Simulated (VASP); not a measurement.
A run of VASP 6.6.1 is set up as follows.

Contents of INCAR:

```
SYSTEM = Zr3MoSeS
ALGO     = Normal         ! electronic algorithm
DIPOL    = 0.5 0.5 0.493
EDIFF    = 1E-6           ! SCF threshold, eV
ENCUT    = 400            ! plane-wave cutoff, eV
GGA      = PS             ! functional
GGA_COMPAT= .FALSE.      
IDIPOL   = 3            
ISIF     = 2              ! what is computed and relaxed
ISMEAR   = 1              ! smearing method
IVDW     = 12             ! dispersion correction
LASPH    = .TRUE.         ! aspherical terms in the spheres
LCHARG   = .FALSE.        ! write CHGCAR
LDIPOL   = .TRUE.       
LREAL    = .FALSE.        ! projectors in reciprocal space
LWAVE    = .FALSE.        ! write WAVECAR
NBANDS   = 40             ! bands
NELM     = 120            ! most SCF steps
NELMDL   = -8           
PREC     = Accurate       ! precision mode
SIGMA    = 0.1            ! smearing width, eV
```

KPOINTS

```
k-points
0
G
  12 12 1
  0 0 0
```

Contents of POSCAR:

```
Zr3MoSeS
1.0
    3.1756113697      0.0000000000      0.0000000000
   -1.5878056849      2.7501601187      0.0000000000
    0.0000000000      0.0000000000     25.1298154914
Zr S Mo Se
3 1 1 1
Direct
    0.3333333333      0.6666666667      0.2785535772
    0.6666666667      0.3333333333      0.3731747305
    0.3333333333      0.6666666667      0.4754286792
    0.6666666667      0.3333333333      0.5448895670
    0.3333333333      0.6666666667      0.6099984358
    0.6666666667      0.3333333333      0.6772648660
```

Potentials or basis: VASP PAW PBE potentials, release 64 (Zr_sv, S, Mo_sv, Se).

The run is started by

```console
$ cat potpaw_PBE.64/Zr_sv/POTCAR potpaw_PBE.64/S/POTCAR potpaw_PBE.64/Mo_sv/POTCAR potpaw_PBE.64/Se/POTCAR > POTCAR
$ mpirun -np 1 vasp_std > vasp.out
```

Q: Estimate the dispersion energy per atom.

A: -0.449 eV.

Q: Estimate the band gap on the k mesh.

A: Zero (bands 31 and 32 overlap by 0.88 eV).

Q: Predict the largest force.

A: 0.048 eV/Å.

Forces on the atoms (eV/Å):
```
Zr   0.000  0.000 -0.008
Zr   0.000  0.000  0.000
Zr   0.000  0.000 -0.023
S    0.000  0.000 -0.013
Mo   0.000  0.000 -0.004
Se   0.000  0.000  0.048
```

Caveat: the PAW data sets were made with another functional, which shifts forces and pressure a little.

Run time: the PBEsol+D3(BJ) single point behind this (6 atoms in its input) needed 5.8 min of wall time on one MPI rank of Intel Xeon 8481C. The host was shared with other jobs.
